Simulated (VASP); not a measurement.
## Ge4BC3: single point with PBE

Ge4BC3:

```
Ge B C
1.0
     3.26820    0.00000    0.00000
    -1.63410    2.83034    0.00000
     0.00000    0.00000   10.98629
Ge B C
4 1 3
Direct
  0.00000 0.00000 0.50492
  0.66667 0.33333 0.74803
  0.00000 0.00000 0.99403
  0.33333 0.66667 0.26251
  0.00000 0.00000 0.18182
  0.00000 0.00000 0.68590
  0.66667 0.33333 0.92896
  0.33333 0.66667 0.44383
```

| Item | Value |
| --- | --- |
| Program | VASP 6.6.1 |
| Task | single point |
| Functional | PBE |
| Potentials or basis | VASP PAW PBE potentials, release 64 (Ge_d, B, C) |
| Cutoff | 600 eV |
| k mesh | 5 × 5 × 2 |
| Occupations | gaussian, width 0.2 eV |
| Spin | no spin polarisation |

- Pressure: -0.4 GPa
- Largest force: 0.012 eV/Å
- Band gap on the k mesh: zero (an odd number of electrons rules out a gap without spin polarisation)

Forces on the atoms (eV/Å):
```
Ge   0.000  0.000  0.006
Ge   0.000  0.000  0.007
Ge   0.000  0.000 -0.012
Ge   0.000  0.000 -0.009
B    0.000  0.000  0.010
C    0.000  0.000 -0.007
C    0.000  0.000  0.001
C    0.000  0.000  0.003
```

Levels at points of the mesh, in eV from the Fermi level:
```tsv
k point	band 32	band 33	band 34	band 35	band 36	band 37	band 38	band 39
(0.00, 0.00, 0.00)	-0.06	-0.06	0.24	1.97	1.97	3.13	3.32	3.92
(0.00, 0.00, 0.50)	-0.67	-0.02	-0.02	1.95	1.95	3.26	3.56	4.18
```

It took 93 s on 1 thread of Intel Xeon 8481C (shared host), peak memory 0.26 GiB.

Caveat: the k points lie up to 0.44 Å⁻¹ apart, too coarse for converged energies and pressures of a metal; an odd number of electrons without spin polarisation forces a metal; a magnetic or distorted state may lie lower.
